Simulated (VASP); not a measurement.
## Ni: single point with PBE

The system is Ni.

```xyz
1
Lattice="0.0000 1.7599 1.7599 1.7599 0.0000 1.7599 1.7599 1.7599 0.0000" Properties=species:S:1:pos:R:3 pbc="T T T"
Ni    0.0000    0.0000    0.0000
```

```yaml
Program: VASP 6.6.1
Task: single point
Functional: PBE
Potentials_or_basis: VASP PAW PBE potentials, release 64 (Ni)
Cutoff: 600 eV
k_mesh: 28 × 28 × 28
Occupations: gaussian, width 0.2 eV
Spin: collinear spin, ferromagnetic start
Starting_moments: "[0.74] μB"
Dipole_correction: no
Further_INCAR_settings: ALGO = Normal; EDIFF = 1e-06; NBANDS = 15
```

- Pressure: -0.2 GPa
- Net moment: 0.62 μB per cell
- Site moments: Ni +0.63 μB
- Valence electrons inside the program's atomic spheres: Ni 9.31

Levels at points of the mesh, in eV from the Fermi level:
Spin up:
```
           k point  band 2  band 3  band 4  band 5  band 6  band 7  band 8  band 9
(0.00, 0.00, 0.00)   -2.41   -2.41   -2.41   -1.24   -1.24   23.72   27.56   27.56
(0.50, 0.00, 0.00)   -2.39   -2.39   -0.59   -0.59   -0.28    5.66   22.21   24.65
(0.50, 0.50, 0.00)   -4.17   -0.54   -0.45   -0.45    2.46    9.21   14.82   14.82
```
Spin down:
| k point | band 2 | band 3 | band 4 | band 5 | band 6 | band 7 | band 8 | band 9 |
| --- | --- | --- | --- | --- | --- | --- | --- | --- |
| (0.00, 0.00, 0.00) | -1.67 | -1.67 | -1.67 | -0.66 | -0.66 | 23.56 | 27.54 | 27.54 |
| (0.50, 0.00, 0.00) | -1.78 | -1.78 | -0.34 | 0.16 | 0.16 | 6.08 | 22.06 | 24.73 |
| (0.50, 0.50, 0.00) | -3.56 | 0.07 | 0.39 | 0.39 | 2.42 | 9.45 | 14.82 | 14.82 |

Run time: 4.5 min on 1 thread of Oxide Virtual Turin-like Processor (shared host), peak memory 0.25 GiB.
